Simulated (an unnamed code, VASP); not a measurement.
**PtS2: VASP beside the unnamed code**

File INCAR:

```
ALGO = Normal
DIPOL = 0.5 0.5 0.419
EDIFF = 1E-6
ENCUT = 400
GGA = PE
GGA_COMPAT = F
IDIPOL = 3
ISIF = 2
ISMEAR = 0
IVDW = 12
LASPH = T
LCHARG = T
LDIPOL = T
LELF = T
LREAL = F
LVACPOTAV = T
LVHAR = T
LWAVE = F
NBANDS = 31
NELM = 120
NELMDL = -8
PREC = Accurate
SIGMA = 0.1
```

File KPOINTS:

```
k-points
0
Gamma
  12 12 1
```

The input POSCAR:

```
PtS2
1.0
    3.4284635896      0.0000000000      0.0000000000
   -1.7142317948      2.9691365645      0.0000000000
    0.0000000000      0.0000000000     23.1690059799
Pt S
2 4
Direct
    0.0000000000      0.0000000000      0.2553951387
    1.4444444444      0.5555555556      0.5823190903
    0.3333333333      0.6666666667      0.3165652854
    0.3333333333      0.6666666667      0.1942249920
    1.1111111111     -0.1111111111      0.6434892370
    1.1111111111     -0.1111111111      0.5211489436
```

Input for the unnamed code:

```yaml
crystal:
  lattice:
    - [3.4284635896, 0.0, 0.0]
    - [-1.7142317948, 2.9691365645, 0.0]
    - [0.0, 0.0, 23.1690059799]
  atoms:
    - { symbol: Pt, position: [0.0, 0.0, 0.2553951387] }
    - { symbol: S, position: [0.3333333333, 0.6666666667, 0.3165652854] }
    - { symbol: S, position: [0.3333333333, 0.6666666667, 0.194224992] }
    - { symbol: Pt, position: [1.4444444444, 0.5555555556, 0.5823190903] }
    - { symbol: S, position: [1.1111111111, -0.1111111111, 0.643489237] }
    - { symbol: S, position: [1.1111111111, -0.1111111111, 0.5211489436] }
basis:
  ecutwfc: 420
kpoints:
  mp_grid: { grid: [12, 12, 1] }
hamiltonian:
  xc: pbe
  pseudopotentials: { kind: paw, paw: { folder: soft_1 } }
  dispersion: d3bj
scf:
  occupations: { method: gaussian, width: 0.1 }
output:
  forces: true
  eigenvalues: true
efield:
  axis: 3
  dipole_correction: true
  ramp_width: 0.04
```

Alike in both runs: task single point; functional PBE; dispersion D3(BJ); k mesh 12 × 12 × 1; occupations gaussian, width 0.1 eV; no spin polarisation.

|  | VASP | unnamed code |
| --- | --- | --- |
| version | VASP 6.6.1 | unnamed code |
| potentials or method | VASP PAW PBE potentials, release 64 (Pt, S), cutoff 400 eV | scalar-relativistic, plane waves, PAW |
| valence electrons in the cell | 44 | 60 |

```csv
,VASP,unnamed code,unnamed code less VASP
gap on the k mesh at the Fermi level (eV),none,none,-
rms of the force components (eV/Å),0.023,0.015,-0.0079
"work function, face that differs most (eV)",5.17,5.19,+0.016
```

A gap of «none» marks a metal or a gap that the smearing closes. VASP's potentials hold 44 valence electrons a cell and the unnamed code's 60, so a difference there can come from the potentials and not from the codes.

Neither program's run includes spin-orbit coupling.

Run times:

|  | VASP | unnamed code |
| --- | --- | --- |
| wall time | not given | 56 s |
| run on | 1 core | 1 thread |
| processor | Intel Xeon 6975P-C | Arm Neoverse N1 |
| launch command | `mpirun -np 1 vasp_std > vasp.out` | `dft run input.yaml --threads 1 --pin off --max-ram 3072MiB --backend cpu --events-out ev --progress --plain --runs-dir out` |

Each run was timed once on a host shared with other jobs, which can slow it. A run may also have computed things that aren't shown. The unnamed code was a development build.
